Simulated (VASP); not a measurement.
A run of VASP 6.6.1:

Contents of INCAR:

```
ALGO     = Normal         # electronic algorithm
DIPOL    = 0.5 0.5 0.294
EDIFF    = 1E-6           # SCF threshold, eV
ENCUT    = 520            # plane-wave cutoff, eV
GGA      = PS             # functional
GGA_COMPAT= F            
IDIPOL   = 3            
ISIF     = 2              # what is computed and relaxed
ISMEAR   = 0              # smearing method
IVDW     = 13             # dispersion correction
LASPH    = T              # aspherical terms in the spheres
LCHARG   = F              # write CHGCAR
LDIPOL   = T            
LREAL    = F              # projectors in reciprocal space
LWAVE    = F              # write WAVECAR
NBANDS   = 11             # bands
NELM     = 120            # most SCF steps
NELMDL   = -8           
PREC     = Accurate       # precision mode
SIGMA    = 0.03           # smearing width, eV
```

KPOINTS

```
k-points
0
Gamma
  18 18 1
```

The input POSCAR:

```
C
1.0
    2.4568680480      0.0000000000      0.0000000000
   -1.2284340240      2.1277101433      0.0000000000
    0.0000000000      0.0000000000     23.8000000000
C
2
Direct
    0.3333333333      0.6666666667      0.2941176471
    0.6666666667      0.3333333333      0.2941176471
```

Potentials or basis: VASP PAW PBE potentials, release 64 (C).

Command:

```bash
$ cat potpaw_PBE.64/C/POTCAR > POTCAR
$ mpirun -np 1 vasp_std > vasp.out
```

Hardware: 1 thread of Intel Xeon 8481C (shared host).

Problem. How long does it take, and how much memory?

Solution. Run time: 63 s on 1 thread of Intel Xeon 8481C (shared host), peak memory 0.23 GiB. Counts: scf iterations 22, k points 37.
